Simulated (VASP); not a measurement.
Ba2IrO6F: single point with LDA

Crystal: Ba2IrO6F.

```xyz
10
Lattice="0.0000 3.9681 3.9681 3.9681 0.0000 3.9681 3.9681 3.9681 0.0000" Properties=species:S:1:pos:R:3 pbc="T T T"
F     0.0000    0.0000    0.0000
Ir    3.9681    3.9681    3.9681
Ba    1.9840    1.9840    1.9840
Ba    5.9521    5.9521    5.9521
O     1.8253    3.9681    3.9681
O     3.9681    1.8253    3.9681
O     6.1109    3.9681    3.9681
O     3.9681    6.1109    3.9681
O     3.9681    3.9681    1.8253
O     3.9681    3.9681    6.1109
```

* Program: VASP 6.6.1
* Task: single point
* Functional: LDA
* Potentials or basis: VASP PAW LDA potentials, release 64 (F, Ir, Ba_sv, O)
* Cutoff: 520 eV
* k mesh: 4 × 4 × 4
* Occupations: fermi-dirac, width 0.1 eV
* Spin: no spin polarisation
* Dipole correction: no
* Further INCAR settings: ALGO = Normal; EDIFF = 1e-07; NBANDS = 47

```json
{
 "Pressure": "0.0 GPa",
 "Largest force": "5.111 eV/Å",
 "Band gap on the k mesh": "zero (bands 36 and 37 overlap by 0.66 eV)"
}
```

Forces in eV/Å, atoms in the order of the input:
```
F    0.000  0.000  0.000
Ir   0.000  0.000  0.000
Ba   0.000  0.000  0.000
Ba   0.000  0.000  0.000
O    5.111  0.000  0.000
O    0.000  5.111  0.000
O   -5.111  0.000  0.000
O    0.000 -5.111  0.000
O    0.000  0.000  5.111
O    0.000  0.000 -5.111
```

Levels at points of the mesh, in eV from the Fermi level:
| k point | band 33 | band 34 | band 35 | band 36 | band 37 | band 38 | band 39 | band 40 |
| --- | --- | --- | --- | --- | --- | --- | --- | --- |
| (0.00, 0.00, 0.00) | -0.44 | -0.40 | -0.40 | -0.40 | 0.67 | 0.67 | 0.67 | 2.98 |
| (0.50, 0.00, 0.00) | -1.12 | -0.83 | -0.74 | -0.74 | -0.08 | 0.10 | 0.10 | 3.85 |
| (0.50, 0.50, 0.00) | -0.82 | -0.48 | 0.57 | 0.57 | 0.71 | 0.71 | 0.71 | 2.75 |

Run time: 100 s on 1 thread of AMD EPYC 7R13 Processor (Zen 3) (shared host), peak memory 0.2 GiB.

Caveat: spin-orbit coupling is left out, which moves the levels of the heavy elements; forces of over 1 eV/Å act on the atoms, so gaps and moduli don't describe the material at rest.
